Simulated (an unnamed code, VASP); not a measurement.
## YCl2 in VASP and in the unnamed code

File POSCAR:

```
YCl2
1.0
    0.0000000000      0.0000000000      5.8097190000
    5.8741850000      0.0000000000      0.0000000000
    2.9370930000      5.4501550000     -2.9048600000
Cl Y
4 2
Direct
    0.1117100000      0.0952900000      0.2234200000
    0.8882900000      0.9047100000      0.7765800000
    0.3882900000      0.3187100000      0.7765800000
    0.6117100000      0.6812900000      0.2234200000
    0.2500000000      0.0000000000      0.0000000000
    0.7500000000      0.0000000000      0.0000000000
```

Contents of INCAR.step1:

```
SYSTEM = YCl2
PREC     = Accurate       ! precision mode
ENCUT    = 520            ! plane-wave cutoff, eV
ISMEAR   = -1             ! smearing method
SIGMA    = 0.1            ! smearing width, eV
LREAL    = .FALSE.        ! projectors in reciprocal space
LASPH    = .TRUE.         ! aspherical terms in the spheres
NELM     = 100            ! most SCF steps
NBANDS   = 34             ! bands
GGA      = PE             ! functional
ALGO     = Normal         ! electronic algorithm
EDIFF    = 1E-4           ! SCF threshold, eV
LWAVE    = .TRUE.         ! write WAVECAR
LCHARG   = .FALSE.        ! write CHGCAR
```

File INCAR.step2:

```
SYSTEM = YCl2
PREC     = Accurate       ! precision mode
ENCUT    = 520            ! plane-wave cutoff, eV
EDIFF    = 1E-6           ! SCF threshold, eV
ISMEAR   = -1             ! smearing method
SIGMA    = 0.1            ! smearing width, eV
LREAL    = .FALSE.        ! projectors in reciprocal space
LASPH    = .TRUE.         ! aspherical terms in the spheres
NELM     = 100            ! most SCF steps
ALGO     = Normal         ! electronic algorithm
ISIF     = 2              ! what is computed and relaxed
LWAVE    = .FALSE.        ! write WAVECAR
LCHARG   = .FALSE.        ! write CHGCAR
METAGGA  = R2SCAN         ! meta-GGA
LMIXTAU  = .TRUE.       
NBANDS   = 34             ! bands
ISTART   = 1
```

The input KPOINTS:

```
Automatic mesh
0
G
  7 7 7
  0 0 0
```

Input for the unnamed code:

```yaml
crystal:
  lattice:
    - [0.0, 0.0, 5.809719]
    - [5.874185, 0.0, 0.0]
    - [2.937093, 5.450155, -2.90486]
  atoms:
    - { symbol: Cl, position: [0.11171, 0.09529, 0.22342] }
    - { symbol: Cl, position: [0.88829, 0.90471, 0.77658] }
    - { symbol: Cl, position: [0.38829, 0.31871, 0.77658] }
    - { symbol: Cl, position: [0.61171, 0.68129, 0.22342] }
    - { symbol: "Y", position: [0.25, 0.0, 0.0] }
    - { symbol: "Y", position: [0.75, 0.0, 0.0] }
  symmetry: { tolerance: 0.0003 }
kpoints:
  mp_grid: { grid: [7, 7, 7], shift: [0, 0, 0] }
  band_path:
    path:
      - [0.0, 0.0, 0.0]
      - [0.0, 0.0, 0.5]
      - [0.0, 0.354793, 0.6773965]
      - [0.0, 0.645207, 0.3226035]
      - [0.0, 0.0, 0.0]
      - [0.64203735, 0.0, -0.32101867]
      - [0.35796265, 0.0, 0.32101867]
      - [0.0, 0.0, 0.5]
      - [0.0, 0.0, 0.0]
      - [0.5, 0.5, 0.0]
      - [0.5, 0.5, 0.25]
    npoints: 6
magnetization:
  spin_polarized: false
scf:
  occupations: { method: fermi_dirac }
  lower_state_search: "off"
  max_iter: 200
hamiltonian:
  pseudopotentials: { kind: paw }
  xc: r2scan
basis:
  ecutwfc: 500
  fft_grid_basis: typed
output:
  forces: true
  stress: true
  eigenvalues: true
  bader: true
  populations: true
  elf: true
  write_potential: true
  volumetric_format: npy
  dos:
    e_range: [-12, 8]
    de: 0.05
    projected: { site_lists: { Cl: [Cl], "Y": ["Y"] } }
checkpoint:
  read: saved_state
```

Alike in both runs: task single point; functional r2SCAN; k mesh 7 × 7 × 7; no spin polarisation.

|  | VASP | unnamed code |
| --- | --- | --- |
| version | VASP 6.6.1 | unnamed code |
| potentials or method | VASP PAW PBE potentials, release 64 (Cl, Y_sv) | PAW plane waves |
| plane-wave cutoff (eV) | 520 | 500 |
| occupations | fermi-dirac, width 0.1 eV | fermi-dirac |
| valence electrons in the cell | 50 | 50 |

|  | VASP | unnamed code | unnamed code less VASP |
| --- | --- | --- | --- |
| pressure (GPa) | 27.8 | 28.0 | +0.21 |
| traceless stress, the component that is largest in VASP (GPa) | 9.92 | 9.95 | +0.035 |
| rms of the force components (eV/Å) | 3.739 | 3.760 | +0.0211 |

VASP's potentials were made for PBE, not for r2SCAN. Atom by atom the forces differ by 0.021 eV/Å (rms over components).
